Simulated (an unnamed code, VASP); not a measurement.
## One calculation of WS2, two programs

```
W S
1.0
     1.59440    0.92053    5.74967
    -1.59440    0.92053    5.74967
     0.00000   -1.84105    5.74967
W S
1 2
Direct
  0.99934 0.99934 0.99934
  0.75278 0.75278 0.75278
  0.57917 0.57917 0.57917
```

Alike in both runs: task single point; functional PBE; dispersion D3(BJ); k mesh 12 × 12 × 12; occupations gaussian, width 0.05 eV; no spin polarisation.

|  | VASP | unnamed code |
| --- | --- | --- |
| version | VASP 6.6.1 | unnamed code |
| potentials or method | VASP PAW PBE potentials, release 64 (W_sv, S) | scalar-relativistic, plane waves, PAW |
| plane-wave cutoff (eV) | 520 | 420 |
| valence electrons in the cell | 26 | 26 |

The unnamed code gave:

```
gap on the k mesh at the Fermi level (eV)                     : 0.35
least direct gap on the mesh (eV)                             : 1.61
pressure (GPa)                                                : 6.1
traceless stress, the component that is largest in VASP (GPa) : 7.89
rms of the force components (eV/Å)                            : 0.606
```

Q: Which values does VASP return?

A: gap on the k mesh at the Fermi level (eV): 0.38; least direct gap on the mesh (eV): 1.61; pressure (GPa): 6.0; traceless stress, the component that is largest in VASP (GPa): 7.90; rms of the force components (eV/Å): 0.605.

Atom by atom the forces differ by 0.001 eV/Å (rms over components).

Neither program's run includes spin-orbit coupling.

Cost of the runs:

- unnamed code: 18 s of wall time on 1 thread of an Arm Neoverse V1, started by `dft run input.yaml --threads 1 --pin off --max-ram 2048MiB --backend cpu --events-out ev --progress --plain --runs-dir out`.

Each time is that of a single run on a host shared with other jobs, which can slow it. A time includes anything else that the run computed. The unnamed code was a development build. These times show the scale of the cost.
